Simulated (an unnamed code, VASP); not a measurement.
**RbCl: VASP beside the unnamed code**

File INCAR:

```
PREC = Accurate
ENCUT = 400
EDIFF = 1E-8
ISMEAR = -1
SIGMA = 0.02
LREAL = F
LASPH = T
NELM = 120
ALGO = Normal
ISIF = 2
LWAVE = F
LCHARG = F
GGA = PS
LEFG = T
NBANDS = 15
GGA_COMPAT = F
```

Contents of KPOINTS:

```
Automatic mesh
0
Gamma
  7 7 7
```

POSCAR

```
RbCl
1.0
    0.0000000000      3.3382123806      3.3382123806
    3.3382123806      0.0000000000      3.3382123806
    3.3382123806      3.3382123806      0.0000000000
Rb Cl
1 1
Direct
    0.0000000000      0.0000000000      0.0000000000
    0.5000000000      0.5000000000      0.5000000000
```

Input for the unnamed code:

```yaml
crystal:
  lattice:
    - [0.0, 3.3382123806, 3.3382123806]
    - [3.3382123806, 0.0, 3.3382123806]
    - [3.3382123806, 3.3382123806, 0.0]
  atoms:
    - { symbol: Rb, position: [0.0, 0.0, 0.0] }
    - { symbol: Cl, position: [0.5, 0.5, 0.5] }
kpoints:
  mp_grid: { grid: [7, 7, 7] }
scf:
  occupations: { method: fermi_dirac, width: 0.02 }
hamiltonian:
  xc: pbesol
  pseudopotentials: { kind: all_electron, datasets: crystal }
output:
  forces: true
  stress: true
  eigenvalues: true
  efg: { contact_densities: true }
```

Change from the starting cell: volume scaled by 1.06, crystal datasets.

Alike in both runs: task electric field gradients; functional PBEsol; k mesh 7 × 7 × 7; occupations fermi-dirac, width 0.02 eV; no spin polarisation.

|  | VASP | unnamed code |
| --- | --- | --- |
| version | VASP 6.6.1 | unnamed code |
| potentials or method | VASP PAW PBE potentials, release 64 (Rb_sv, Cl), cutoff 400 eV | all-electron PAW with datasets made for the crystal, scalar-relativistic |

VASP gave:

| Quantity | Value |
| --- | --- |
| gap on the k mesh at the Fermi level (eV) | 4.72 |
| pressure (GPa) | -0.8 |

**Question.** Estimate the unnamed code's values.

**Answer.** gap on the k mesh at the Fermi level (eV): 4.73; pressure (GPa): -0.9.

VASP's potentials were made for PBE, not for PBEsol. The unnamed code ran all-electron here, and VASP with PAW potentials.

Time and hardware:

- unnamed code: 1.7 s of wall time on 1 thread of an Intel Xeon 6975P-C (Granite Rapids), started by `dft run input.yaml --threads 1 --pin off --max-ram 3072MiB --backend cpu --events-out ev --progress --plain --runs-dir out`.

Each time is that of a single run on a shared host, so it is rough. A time includes anything else that the run computed. The unnamed code was a development build.
